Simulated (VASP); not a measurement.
# SrVO3 (Pm-3m) in VASP: notebook, part 2 of 2

VASP 6.6.1.

### 4 Single point, PBE, collinear spin, ferromagnetic start

This run uses another cell than the first one, of 10.31 Å³/atom.

Contents of INCAR:

```
SYSTEM = SrVO3
PREC = Accurate
ENCUT = 520
EDIFF = 1E-6
ISMEAR = 0
SIGMA = 0.1
LREAL = .FALSE.
LASPH = .TRUE.
NELM = 150
ALGO = Normal
ISIF = 2
LWAVE = .FALSE.
LCHARG = .TRUE.
ISPIN = 2
MAGMOM = 0 0.23 0 0 0
LORBIT = 11
LMAXMIX = 4
GGA = PE
LELF = .TRUE.
LVHAR = .TRUE.
NBANDS = 32
```

Contents of KPOINTS:

```
regular mesh
0
G
  10 10 10
  0 0 0
```

Contents of POSCAR:

```
SrVO3
1.0
    3.7213025306      0.0000000000      0.0000000000
    0.0000000000      3.7213025306      0.0000000000
    0.0000000000      0.0000000000      3.7213025306
Sr V O
1 1 3
Direct
    0.5000000000      0.5000000000      0.5000000000
    0.0000000000      0.0000000000      0.0000000000
    0.5000000000      0.0000000000      0.0000000000
    0.0000000000      0.5000000000      0.0000000000
    0.0000000000      0.0000000000      0.5000000000
```

Potentials or basis: VASP PAW PBE potentials, release 64 (Sr_sv, V_sv, O).

Started as:

```
cat potpaw_PBE.64/Sr_sv/POTCAR potpaw_PBE.64/V_sv/POTCAR potpaw_PBE.64/O/POTCAR > POTCAR
mpirun -np 1 vasp_std > vasp.out
```

OUTCAR:

```text
SYSTEM = SrVO3
   PREC = Accurate
   ENCUT = 520
   EDIFF = 1E-6
   ISMEAR = 0
   LREAL = .FALSE.
   LASPH = .TRUE.
   NELM = 150
   ISIF = 2
   ISPIN = 2
   LORBIT = 11
   GGA = PE

 ion  position               nearest neighbor table
   1  0.500  0.500  0.500-   3 2.63   4 2.63   5 2.63   3 2.63   4 2.63   3 2.63   5 2.63   3 2.63
                             4 2.63   5 2.63   4 2.63   5 2.63   2 3.22   2 3.22   2 3.22   2 3.22
   2  0.000  0.000  0.000-   3 1.86   4 1.86   5 1.86   5 1.86   4 1.86   3 1.86   1 3.22   1 3.22
                             1 3.22   1 3.22   1 3.22   1 3.22   1 3.22   1 3.22
   3  0.500  0.000  0.000-   2 1.86   2 1.86   1 2.63   1 2.63   1 2.63   1 2.63
   4  0.000  0.500  0.000-   2 1.86   2 1.86   1 2.63   1 2.63   1 2.63   1 2.63
   5  0.000  0.000  0.500-   2 1.86   2 1.86   1 2.63   1 2.63   1 2.63   1 2.63

  LATTYP: Found a simple cubic cell.
 ALAT       =     3.7213025306

  Lattice vectors:

 A1 = (   3.7213025306,   0.0000000000,   0.0000000000)
 A2 = (   0.0000000000,   3.7213025306,   0.0000000000)
 A3 = (   0.0000000000,   0.0000000000,   3.7213025306)

Analysis of symmetry for initial positions (statically):
=====================================================================
 Subroutine PRICEL returns:
 Original cell was already a primitive cell.

 Routine SETGRP: Setting up the symmetry group for a
 simple cubic supercell.

 Subroutine GETGRP returns: Found 48 space group operations
 (whereof 48 operations were pure point group operations)
 out of a pool of 48 trial point group operations.

The static configuration has the point symmetry O_h .

Analysis of symmetry for dynamics (positions and initial velocities):
=====================================================================
 Subroutine PRICEL returns:
 Original cell was already a primitive cell.

 Routine SETGRP: Setting up the symmetry group for a
 simple cubic supercell.

 Subroutine GETGRP returns: Found 48 space group operations
 (whereof 48 operations were pure point group operations)
 out of a pool of 48 trial point group operations.

The dynamic configuration has the point symmetry O_h .
[... 174 lines left out ...]

 spin component 1

 k-point     1 :       0.0000    0.0000    0.0000
  band No.  band energies     occupation
      1     -58.5267      1.00000
      2     -32.4196      1.00000
      3     -32.4196      1.00000
      4     -32.4196      1.00000
      5     -27.1423      1.00000
      6     -13.0144      1.00000
[... 829 lines left out ...]
     31      15.7326      0.00000
     32      21.4513      0.00000

 [... further k-points ...]

 spin component 2

 k-point     1 :       0.0000    0.0000    0.0000
  band No.  band energies     occupation
      1     -58.2781      1.00000
      2     -32.1760      1.00000
      3     -32.1760      1.00000
      4     -32.1760      1.00000
      5     -27.1421      1.00000
      6     -13.0031      1.00000
[... 829 lines left out ...]
     31      15.7442      0.00000
     32      21.4964      0.00000

 [... further k-points ...]

------------------------ aborting loop because EDIFF is reached ----------------------------------------

  FORCE on cell =-STRESS in cart. coord.  units (eV):
  Direction    XX          YY          ZZ          XY          YZ          ZX
  --------------------------------------------------------------------------------------
  -------------------------------------------------------------------------------------
  Total        8.4614237      8.4614237      8.4614237      0.0000000      0.0000000      0.0000000
  in kB      263.0686471    263.0686471    263.0686471      0.0000000      0.0000000      0.0000000
  external PRESSURE =     263.0686471 kB  Pullay stress =       0.0000000 kB

 VOLUME and BASIS-vectors are now :
 -----------------------------------------------------------------------------
  energy-cutoff  :      520.00
  volume of cell :       51.53
      direct lattice vectors                 reciprocal lattice vectors
     3.721302531  0.000000000  0.000000000     0.268723113  0.000000000  0.000000000
     0.000000000  3.721302531  0.000000000     0.000000000  0.268723113  0.000000000
     0.000000000  0.000000000  3.721302531     0.000000000  0.000000000  0.268723113

 POSITION                                       TOTAL-FORCE (eV/Angst)
 -----------------------------------------------------------------------------------
      1.86065      1.86065      1.86065         0.000000      0.000000      0.000000
      0.00000      0.00000      0.00000         0.000000      0.000000      0.000000
      1.86065      0.00000      0.00000         0.000000      0.000000      0.000000
      0.00000      1.86065      0.00000         0.000000      0.000000      0.000000
      0.00000      0.00000      1.86065         0.000000      0.000000      0.000000
 -----------------------------------------------------------------------------------
    total drift:                               -0.000000      0.000000     -0.000000

  FREE ENERGIE OF THE ION-ELECTRON SYSTEM (eV)
  ---------------------------------------------------
  free  energy   TOTEN  =       -38.8144580984 eV

  energy  without entropy=      -38.8062863010  energy(sigma->0) =      -38.81037220

 total charge

# of ion       s       p       d       tot
------------------------------------------
    1        2.005   5.825   0.267   8.098
    2        2.324   6.431   3.106  11.861
    3        1.570   3.535   0.000   5.105
    4        1.570   3.535   0.000   5.105
    5        1.570   3.535   0.000   5.105
--------------------------------------------------
tot          9.038  22.862   3.374  35.273

 magnetization (x)

# of ion       s       p       d       tot
------------------------------------------
    1       -0.000  -0.000   0.001   0.001
    2        0.002   0.002   0.232   0.236
    3       -0.000   0.001   0.000   0.000
    4       -0.000   0.001   0.000   0.000
    5       -0.000   0.001   0.000   0.000
--------------------------------------------------
tot          0.001   0.003   0.233   0.237
```

OSZICAR:

```text
N       E                     dE             d eps       ncg     rms          rms(c)
DAV:   1     0.382503289727E+03    0.38250E+03   -0.21472E+04  7168   0.135E+03
DAV:   2    -0.257044011751E+02   -0.40821E+03   -0.39044E+03  8440   0.398E+02
DAV:   3    -0.482924688720E+02   -0.22588E+02   -0.22355E+02  9432   0.981E+01
DAV:   4    -0.489618670286E+02   -0.66940E+00   -0.66813E+00 10064   0.116E+01
DAV:   5    -0.489705822564E+02   -0.87152E-02   -0.87151E-02  9024   0.110E+00    0.471E+01
DAV:   6    -0.400346937281E+02    0.89359E+01   -0.41709E+01  7784   0.579E+01    0.180E+01
DAV:   7    -0.393201309929E+02    0.71456E+00   -0.14524E+01  7496   0.361E+01    0.208E+01
DAV:   8    -0.388083254651E+02    0.51181E+00   -0.15891E+00  8560   0.122E+01    0.423E+00
DAV:   9    -0.388258791479E+02   -0.17554E-01   -0.86075E-02  8880   0.199E+00    0.148E+00
DAV:  10    -0.388141234716E+02    0.11756E-01   -0.52451E-02  7952   0.223E+00    0.403E-01
DAV:  11    -0.388145844634E+02   -0.46099E-03   -0.24122E-03  8496   0.304E-01    0.286E-01
DAV:  12    -0.388144978073E+02    0.86656E-04   -0.49664E-04  8776   0.183E-01    0.148E-01
DAV:  13    -0.388144647612E+02    0.33046E-04   -0.23017E-04  8472   0.126E-01    0.533E-02
DAV:  14    -0.388144555935E+02    0.91677E-05   -0.41119E-05  8488   0.530E-02    0.210E-02
DAV:  15    -0.388144580171E+02   -0.24235E-05   -0.48622E-06  8168   0.159E-02    0.137E-02
DAV:  16    -0.388144594130E+02   -0.13960E-05   -0.38684E-06  7256   0.139E-02    0.147E-02
DAV:  17    -0.388144582298E+02    0.11832E-05   -0.17589E-06  5768   0.125E-02    0.518E-03
DAV:  18    -0.388144580984E+02    0.13141E-06   -0.56916E-07  4056   0.614E-03
   1 F= -.38814458E+02 E0= -.38810372E+02  d E =-.817180E-02  mag=     0.2580
```

It took 79 s on 1 thread of Intel Xeon 6975P-C (Granite Rapids), shared host; peak memory 0.27 GiB.

Results:

- Free energy: -38.8145 eV
- Pressure: 26.3 GPa
- Net moment: 0.26 μB per cell
- Site moments: Sr +0.00; V +0.24; O +0.00 μB
- Valence electrons inside the program's atomic spheres: Sr 8.10; V 11.86; O 5.11

Levels at points of the mesh, in eV from the Fermi level:
Spin up:
```
           k point  band 16  band 17  band 18  band 19  band 20  band 21  band 22  band 23  band 24  band 25
(0.00, 0.00, 0.00)    -3.69    -3.69    -2.63    -2.63    -2.63    -1.25    -1.25    -1.25     1.54     1.54
(0.50, 0.00, 0.00)    -5.12    -5.03    -4.71    -3.14    -3.14    -1.09     1.03     1.03     1.59     4.20
(0.50, 0.50, 0.00)    -5.80    -4.37    -3.98    -3.98    -2.41     1.00     1.00     1.38     2.77     6.22
(0.50, 0.50, 0.50)    -6.45    -6.45    -2.29    -2.29    -2.29     1.69     1.69     1.69     5.36     5.36
```
Spin down:
```
           k point  band 18  band 19  band 20  band 21  band 22  band 23
(0.00, 0.00, 0.00)    -2.62    -2.62    -2.62    -0.98    -0.98    -0.98
(0.50, 0.00, 0.00)    -4.70    -3.13    -3.13    -0.81     1.26     1.26
(0.50, 0.50, 0.00)    -3.97    -3.97    -2.40     1.24     1.24     1.64
(0.50, 0.50, 0.50)    -2.29    -2.29    -2.29     1.95     1.95     1.95
```

Caveat: the cell stands under pressure; a moment this small can come from the mesh or the smearing; semilocal functionals often make such compounds metallic where correlation or magnetic order opens a gap, which also shifts bond lengths. With open d or f shells a metallic result of PBE can be an artefact of self-interaction; +U or a hybrid may open a gap.

### 5 The runs side by side

```tsv
spin	cell	gap on the mesh (eV)	pressure (GPa)	moment (μB)
collinear	a = 3.523 Å, 5 atoms	none	92.5	0.00
collinear, ferromagnetic start	a = 3.629 Å, 5 atoms	none	51.9	0.20
collinear, ferromagnetic start	a = 3.721 Å, 5 atoms	none	26.3	0.26
```

Alike in all rows: task single point; level PBE; potentials or basis VASP PAW PBE potentials, release 64 (Sr_sv, V_sv, O); k mesh 10 × 10 × 10; cutoff (eV) 520; smearing gaussian 0.1 eV.

Caveats: the cell stands under pressure; semilocal functionals often make such compounds metallic where correlation or magnetic order opens a gap, which also shifts bond lengths; a moment this small can come from the mesh or the smearing (at least some runs).

Total energies depend on the potentials used, so only differences within one code and one set of settings carry meaning.
